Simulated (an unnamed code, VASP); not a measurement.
Two plane-wave programs on Te2As

```xyz
6
Lattice="6.6943 0.0000 0.0000 0.0000 6.6943 0.0000 0.0000 0.0000 4.2170" Properties=species:S:1:pos:R:3 pbc="T T T"
Te    2.0019    2.0019    0.0000
Te    1.3453    5.3490    2.1085
Te    4.6924    4.6924    0.0000
Te    5.3490    1.3453    2.1085
As    0.0000    0.0000    0.0000
As    3.3471    3.3471    2.1085
```

Alike in both runs: functional r2SCAN; k mesh 6 × 6 × 10; occupations gaussian, width 0.1 eV; no spin polarisation.

The unnamed code relaxed the structure, and its values are those at the end. VASP's run is a single point on that final structure, the one shown.

|  | VASP | unnamed code |
| --- | --- | --- |
| version | VASP 6.6.1 | unnamed code |
| potentials or method | VASP PAW PBE potentials, release 64 (Te, As) | scalar-relativistic, plane waves, PAW |
| plane-wave cutoff (eV) | 550 | 500 |
| valence electrons in the cell | 34 | 94 |

```csv
,VASP,unnamed code,unnamed code less VASP
gap on the k mesh at the Fermi level (eV),none,none,-
pressure (GPa),0.0,0.0,+0.03
```

VASP's potentials were made for PBE, not for r2SCAN. A gap of «none» marks a metal or a gap that the smearing closes. VASP's potentials hold 34 valence electrons a cell and the unnamed code's 94, so a difference there can come from the potentials and not from the codes.

Neither program's run includes spin-orbit coupling.

Run times:

|  | unnamed code | VASP |
| --- | --- | --- |
| wall time | 5.6 min | not given |
| run on | 1 thread | 1 core |
| processor | Intel Xeon 6975P-C (Granite Rapids) | virtual AMD Turin |
| launch command | `dft run input.yaml --threads 1 --pin off --max-ram 2560MiB --backend cpu --events-out ev --progress --plain --runs-dir out` | `mpirun -np 1 vasp_std > vasp.out` |

Each time is that of a single run on a shared host, so it is rough. The unnamed code's time covers its whole relaxation, of 9 steps. The unnamed code was a development build. These times show the scale of the cost.
